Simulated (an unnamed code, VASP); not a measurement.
## One calculation of Ta2SiI2, two programs

```
CELL_PARAMETERS angstrom
3.85007 0.00000 0.00000
0.00000 3.85007 0.00000
0.00000 0.00000 8.82061
ATOMIC_POSITIONS crystal
Ta 0.00000 0.50000 0.50000
Ta 0.50000 0.00000 0.50000
Si 0.00000 0.00000 0.00000
I 0.50000 0.50000 0.24362
I 0.50000 0.50000 0.75638
```

Change from the starting cell: species swapped into the CeMg2Si2 type (P4/mmm, No. 123).

Alike in both runs: task relaxation of cell and atoms; functional PBE; k mesh 10 × 10 × 4; occupations gaussian, width 0.1 eV; no spin polarisation.

|  | VASP | unnamed code |
| --- | --- | --- |
| version | VASP 6.6.1 | unnamed code |
| potentials or method | VASP PAW PBE potentials, release 64 (Ta_pv, Si, I) | scalar-relativistic, plane waves, PAW |
| plane-wave cutoff (eV) | 600 | 420 |
| valence electrons in the cell | 40 | 64 |

|  | VASP | unnamed code | unnamed code less VASP |
| --- | --- | --- | --- |
| gap on the k mesh at the Fermi level, each at its own relaxed structure (eV) | none | none | - |
| relaxed volume (Å³/atom) | 26.52 | 26.60 | +0.079 |
| relaxed length of the cell vector where the two differ most in proportion (Å) | 9.072 | 9.104 | +0.0320 |

A gap of «none» marks a metal or a gap that the smearing closes. VASP's potentials hold 40 valence electrons a cell and the unnamed code's 64, so a difference there can come from the potentials and not from the codes.

Spin-orbit coupling is off throughout.

Run times:

- unnamed code: 112 s of wall time on 1 thread of an Arm Neoverse V2, started by `dft run input.yaml --threads 1 --pin off --max-ram 2560MiB --backend cpu --events-out ev --progress --plain --runs-dir out`.

Each time is that of a single run on a host shared with other jobs, which can slow it. The unnamed code's time covers its whole relaxation, of 6 steps. The unnamed code was a development build. These times show the scale of the cost.
